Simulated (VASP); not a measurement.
# SiC (P6_3mc) in VASP: relaxation of cell and atoms with r2SCAN

Aim: the relaxation of cell and atoms of SiC with r2SCAN.

Everything below comes from runs of VASP 6.6.1. Logs are shortened: lines on timing, memory, paths and dates and some standing lists are left out, and cuts for length are marked.

## Step 1: The cell of the first run

The structure is hexagonal, space group P6_3mc (No. 186). Conventional cell: a = 3.076 Å, b = 3.076 Å, c = 5.048 Å, α = 90.00°, β = 90.00°, γ = 120.00°. Si (site symmetry 3m) has 4 C at 1.87 to 1.94 Å within 2.5 Å. C (site symmetry 3m) has 4 Si at 1.87 to 1.94 Å within 2.5 Å.

## Step 2: Relaxation of cell and atoms, r2SCAN

POSCAR

```
SiC
1.0
    3.0760000000      0.0000000000      0.0000000000
   -1.5380000000      2.6638941420      0.0000000000
    0.0000000000      0.0000000000      5.0480000000
Si C
2 2
Direct
    0.3333333333      0.6666666667      0.0000000000
    0.6666666667      0.3333333333      0.5000000000
    0.3333333333      0.6666666667      0.3850000000
    0.6666666667      0.3333333333      0.8850000000
```

INCAR.step1

```
PREC = Accurate
ENCUT = 660
ISMEAR = 0
SIGMA = 0.01
LREAL = F
LASPH = T
NELM = 120
GGA = PE
ALGO = Normal
EDIFF = 1E-5
LWAVE = T
LCHARG = F
GGA_COMPAT = F
IBRION = 2
ISIF = 3
EDIFFG = -0.005
NELMIN = 4
NSW = 100
```

INCAR.step2

```
PREC = Accurate
ENCUT = 660
EDIFF = 1E-7
ISMEAR = 0
SIGMA = 0.01
LREAL = F
LASPH = T
NELM = 120
ALGO = Normal
ISIF = 3
LWAVE = F
LCHARG = F
METAGGA = R2SCAN
LMIXTAU = T
IBRION = 2
NSW = 100
EDIFFG = -0.003
ISTART = 1
GGA_COMPAT = F
NELMIN = 4
```

KPOINTS

```
Automatic mesh
0
Gamma
  14 14 8
```

Potentials or basis: VASP PAW PBE potentials, release 64 (Si, C).

Command:

```console
cat potpaw_PBE.64/Si/POTCAR potpaw_PBE.64/C/POTCAR > POTCAR
cp INCAR.step1 INCAR
mpirun -np 1 vasp_std > vasp.out
cp INCAR.step2 INCAR
mpirun -np 1 vasp_std > vasp.out
```

OUTCAR:

```text
PREC = Accurate
   ENCUT = 660
   EDIFF = 1E-7
   ISMEAR = 0
   LREAL = F
   LASPH = T
   NELM = 120
   ISIF = 3
   METAGGA = R2SCAN
   IBRION = 2
   NSW = 100
   EDIFFG = -0.003
   ISTART = 1
   NELMIN = 4

 ion  position               nearest neighbor table
   1  0.333  0.667  0.000-   4 1.87   4 1.87   4 1.87   3 1.94   2 3.09   2 3.09   2 3.09   2 3.09
                             2 3.09   2 3.09
   2  0.667  0.333  0.500-   3 1.87   3 1.87   3 1.87   4 1.94   1 3.09   1 3.09   1 3.09   1 3.09
                             1 3.09   1 3.09
   3  0.333  0.667  0.385-   2 1.87   2 1.87   2 1.87   1 1.94
   4  0.667  0.333  0.885-   1 1.87   1 1.87   1 1.87   2 1.94

  LATTYP: Found a hexagonal cell.
 ALAT       =     3.0760000000
 C/A-ratio  =     1.6410923277

  Lattice vectors:

 A1 = (   3.0760000000,   0.0000000000,   0.0000000000)
 A2 = (  -1.5380000000,   2.6638941420,   0.0000000000)
 A3 = (   0.0000000000,   0.0000000000,   5.0480000000)

Analysis of symmetry for initial positions (statically):
=====================================================================
 Subroutine PRICEL returns:
 Original cell was already a primitive cell.

 Routine SETGRP: Setting up the symmetry group for a
 hexagonal supercell.

 Subroutine GETGRP returns: Found 12 space group operations
 (whereof  6 operations were pure point group operations)
 out of a pool of 24 trial point group operations.

The static configuration has the point symmetry C_3v.
 The point group associated with its full space group is C_6v.

Analysis of symmetry for dynamics (positions and initial velocities):
=====================================================================
 Subroutine PRICEL returns:
 Original cell was already a primitive cell.

 Routine SETGRP: Setting up the symmetry group for a
 hexagonal supercell.

 Subroutine GETGRP returns: Found 12 space group operations
 (whereof  6 operations were pure point group operations)
 out of a pool of 24 trial point group operations.

The dynamic configuration has the point symmetry C_3v.
 The point group associated with its full space group is C_6v.

 Subroutine INISYM returns: Found 12 space group operations
 (whereof  6 operations are pure point group operations),
 and found     1 'primitive' translations

----------------------------------------------------------------------------------------

                                     Primitive cell

  volume of cell :      41.3640
[... 109 lines left out ...]
   EFERMI_NEDOS =   21; number of points for ismear=-14 and -15
   IALGO  =     38    algorithm
   IMIX   =      4    mixing-type and parameters
     AMIX     =   0.40;   BMIX     =  1.00
     AMIX_MAG =   1.60;   BMIX_MAG =  1.00
  volume/ion in A,a.u.               =      10.34        69.78
  Fermi-wavevector in a.u.,A,eV,Ry     =   1.192817  2.254098 19.358549  1.422813
  Thomas-Fermi vector in A             =   2.328847
   LORBIT       =      0    0 simple, 1 ext, 2 COOP (PROOUT), +10 PAW based schemes
   METAGGA = R2SCAN    functional components
   LHFCALC =     F    Hartree Fock is set to
   AEXX    =    0.0000 exact exchange contribution
   IVDW    =     0    specifies the selected vdW correction
   LEPSILON=     F    determine dielectric tensor
   LRPA    =     F    only Hartree local field effects (RPA)
 conjugate gradient relaxation of ions
 non-spin polarized calculation
 Gauss-broadening in eV      SIGMA  =   0.01
  energy-cutoff  :      660.00
  volume of cell :       41.36
 maximum number of plane-waves:      1617
 NGX is ok and might be reduce to    28

--------------------------------------- Ionic step        1  -------------------------------------------

 number of electron      16.0000000 magnetization

 Free energy of the ion-electron system (eV)
  ---------------------------------------------------
  ext. energy  EPLUGINS =         0.00000000
  ---------------------------------------------------
  free energy    TOTEN  =       -38.61004623 eV

  energy without entropy =      -38.61004623  energy(sigma->0) =      -38.61004623

------------------------ aborting loop because EDIFF is reached ----------------------------------------

  FORCE on cell =-STRESS in cart. coord.  units (eV):
  Direction    XX          YY          ZZ          XY          YZ          ZX
  --------------------------------------------------------------------------------------
  -------------------------------------------------------------------------------------
  Total        0.2938772      0.2938772     -0.7603570      0.0000000      0.0000000      0.0000000
  in kB       11.3829227     11.3829227    -29.4513683      0.0000000      0.0000000      0.0000000
  external PRESSURE =      -2.2285076 kB  Pullay stress =       0.0000000 kB
[... 215 lines left out ...]
--------------------------------------- Ionic step        7  -------------------------------------------

 number of electron      16.0000000 magnetization

 Free energy of the ion-electron system (eV)
  ---------------------------------------------------
  ext. energy  EPLUGINS =         0.00000000
  ---------------------------------------------------
  free energy    TOTEN  =       -38.64710630 eV

  energy without entropy =      -38.64710630  energy(sigma->0) =      -38.64710630

 E-fermi :   8.2263     XC(G=0): -11.9368

 val. band max:        8.1638435462   @ k =   0.0000   0.0000   0.0000
 cond. band min:      10.9066487986   @ k =   0.3571   0.2857   0.0000
 fundamental gap:      2.7428052524
 Fermi energy:         8.2262948700

 k-point     1 :       0.0000    0.0000    0.0000
  band No.  band energies     occupation
      1      -8.2041      2.00000
      2      -4.5707      2.00000
      3      -0.8377      2.00000
      4       6.7780      2.00000
      5       6.7780      2.00000
      6       8.0498      2.00000
      7       8.1638      2.00000
      8       8.1638      2.00000
      9      13.5612      0.00000
     10      14.9595      0.00000
     11      15.3683      0.00000
     12      15.3683      0.00000
[... 331 lines left out ...]
 k-point    24 :       0.3571    0.2857    0.0000
  band No.  band energies     occupation
      1      -3.8960      2.00000
      2      -3.3852      2.00000
      3       1.0859      2.00000
      4       1.6375      2.00000
      5       1.8695      2.00000
      6       3.6567      2.00000
      7       4.2819      2.00000
      8       4.3095      2.00000
      9      10.9066      0.00000
     10      16.5836      0.00000
     11      17.4198      0.00000
     12      18.0600      0.00000

 [... further k-points ...]
[... 5 lines left out ...]
  --------------------------------------------------------------------------------------
  -------------------------------------------------------------------------------------
  Total        0.0006703      0.0006703     -0.0010711     -0.0000000      0.0000000      0.0000000
  in kB        0.0260182      0.0260182     -0.0415793     -0.0000000      0.0000000      0.0000000
  external PRESSURE =       0.0034857 kB  Pullay stress =       0.0000000 kB
[... 19 lines left out ...]
  FREE ENERGIE OF THE ION-ELECTRON SYSTEM (eV)
  ---------------------------------------------------
  free  energy   TOTEN  =       -38.6471063041 eV

  energy  without entropy=      -38.6471063041  energy(sigma->0) =      -38.64710630

 reached required accuracy - stopping structural energy minimisation
```

OUTCAR.step1:

```text
PREC = Accurate
   ENCUT = 660
   ISMEAR = 0
   LREAL = F
   LASPH = T
   NELM = 120
   GGA = PE
[... 857 lines left out ...]
  -------------------------------------------------------------------------------------
  Total        0.0065728      0.0065728     -0.0071500     -0.0000000      0.0000000      0.0000000
  in kB        0.2509475      0.2509475     -0.2729847     -0.0000000      0.0000000      0.0000000
  external PRESSURE =       0.0763034 kB  Pullay stress =       0.0000000 kB
[... 19 lines left out ...]
  FREE ENERGIE OF THE ION-ELECTRON SYSTEM (eV)
  ---------------------------------------------------
  free  energy   TOTEN  =       -30.1159790150 eV

  energy  without entropy=      -30.1159790150  energy(sigma->0) =      -30.11597901

 reached required accuracy - stopping structural energy minimisation
```

Run time: 45 min. Hardware: 1 thread of Intel Xeon 8259CL, shared host; peak memory 0.25 GiB.

Results:

* Free energy: -38.6471 eV
* Relaxed volume: 10.32 Å³/atom
* Relaxed cell: a = 3.073 Å, b = 3.073 Å, c = 5.045 Å, α = 90.00°, β = 90.00°, γ = 120.00°
* Space group after relaxing (to 0.1 Å): P6_3mc (No. 186)
* Energy gained by relaxing: 9.3 meV/atom
* Ionic steps: 7
* Pressure after relaxing: 0.0 GPa
* Band gap on the k mesh: 2.74 eV (least direct gap 4.49 eV)

The path:
```csv
step,energy change (eV),largest force (eV/Å),pressure (GPa),volume (Å³)
1,0.0000,0.7707,-0.22,41.36
2,-0.0060,0.6968,0.22,41.28
3,-0.0345,0.0563,-0.26,41.32
4,-0.0368,0.0158,0.30,41.22
5,-0.0370,0.0016,0.17,41.24
6,-0.0370,0.0007,-0.13,41.30
7,-0.0371,0.0003,0.00,41.27
```

Final structure:
```
Si C
1.0
     3.07348    0.00000    0.00000
    -1.53674    2.66172    0.00000
     0.00000    0.00000    5.04530
Si C
2 2
Cartesian
  0.0000 1.7745 0.0232
  1.5367 0.8872 2.5459
  0.0000 1.7745 1.9192
  1.5367 0.8872 4.4419
```

Levels at points of the mesh, in eV from the valence-band top:
```
           k point  band 4  band 5  band 6  band 7  band 8  band 9  band 10  band 11  band 12
(0.00, 0.00, 0.00)   -1.39   -1.39   -0.11    0.00    0.00    5.40     6.80     7.20     7.20
(0.50, 0.00, 0.00)   -6.55   -5.63   -3.48   -3.37   -1.26    3.23     4.67     7.48     7.66
(0.00, 0.00, 0.50)   -4.63   -0.75   -0.75   -0.75   -0.75    6.52     6.52     7.91     7.91
(0.50, 0.00, 0.50)   -8.55   -2.56   -2.56   -2.44   -2.44    3.73     3.73     5.80     5.80
```

Caveat: the PAW data sets were made with another functional, which shifts forces and pressure a little. A k mesh can miss the band edges.
